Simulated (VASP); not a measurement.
Input of a VASP 6.6.1 run:

File INCAR:

```
SYSTEM = Nb
PREC = Accurate
ENCUT = 520
EDIFF = 1E-7
ISMEAR = -1
SIGMA = 0.05
LREAL = .False.
LASPH = .True.
NELM = 100
ALGO = Normal
ISIF = 2
LWAVE = .False.
LCHARG = .True.
GGA = CA
LELF = .True.
LVHAR = .True.
NBANDS = 40
```

KPOINTS

```
Automatic mesh
0
Gamma
  11 11 1
  0 0 0
```

Contents of POSCAR:

```
Nb
1.0
    3.2478102620      0.0000000000      0.0000000000
    0.0000000000      3.2478102620      0.0000000000
    0.0000000000      0.0000000000     22.4956000000
Nb
5
Direct
    0.0000000000      0.0000000000      0.3644448694
    0.5000000000      0.5000000000      0.4263684827
    0.0000000000      0.0000000000      0.5000000126
    0.5000000000      0.5000000000      0.5736315161
    0.0000000000      0.0000000000      0.6355551192
```

Potentials or basis: VASP PAW LDA potentials, release 64 (Nb_sv).

Run with:

```bash
$ cat potpaw_LDA.64/Nb_sv/POTCAR > POTCAR
$ mpirun -np 1 vasp_std > vasp.out
```

Predict the largest force.

0.006 eV/Å.

What does it give for the band gap on the k mesh?

Zero (an odd number of electrons rules out a gap without spin polarisation).

Forces on the atoms (eV/Å):
```
Nb   0.000  0.000 -0.003
Nb   0.000  0.000  0.006
Nb   0.000  0.000  0.000
Nb   0.000  0.000 -0.006
Nb   0.000  0.000  0.003
```

Caveat: there is no dipole correction, which matters where the two faces differ.

Run time: the LDA single point behind this (5 atoms in its input) took 3.6 min on one MPI rank of Intel Xeon Platinum 8488C (Sapphire Rapids). The host was shared, so the time is rough.
